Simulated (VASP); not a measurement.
# Fe: single point with PBE

The system is Fe.

```xyz
1
Lattice="-1.3808 1.3808 1.3808 1.3808 -1.3808 1.3808 1.3808 1.3808 -1.3808" Properties=species:S:1:pos:R:3 pbc="T T T"
Fe    0.0000    0.0000    0.0000
```

* Program: VASP 6.6.1
* Task: single point
* Functional: PBE
* Potentials or basis: VASP PAW PBE potentials, release 64 (Fe)
* Cutoff: 600 eV
* k mesh: 16 × 16 × 16
* Occupations: gaussian, width 0.6 eV
* Spin: no spin polarisation

```json
{
 "Pressure": "3.3 GPa",
 "Band gap on the k mesh": "zero (bands 4 and 5 overlap by 2.03 eV)"
}
```

Levels at points of the mesh, in eV from the Fermi level:
```csv
k point,band 1,band 2,band 3,band 4,band 5,band 6,band 7,band 8,band 9
"(0.00, 0.00, 0.00)",-8.88,-1.76,-1.76,-1.76,-0.02,-0.02,25.60,25.60,25.60
"(0.50, 0.00, 0.00)",-4.87,-3.06,-0.04,0.23,0.48,1.37,8.54,18.97,21.65
"(0.50, 0.50, 0.50)",-4.62,-4.62,1.05,1.05,1.05,10.55,10.55,10.55,16.81
```

Run time: 12 s on 1 thread of Intel(R) Xeon(R) Platinum 8375C CPU @ 2.90GHz (Ice Lake) (shared host), peak memory 0.13 GiB.

Caveat: the cell stands under pressure; so wide a smearing shifts energies and pressures; the run has no spin polarisation. Spin polarisation is off, so any magnetic state and its effect on volume and gap are missing.
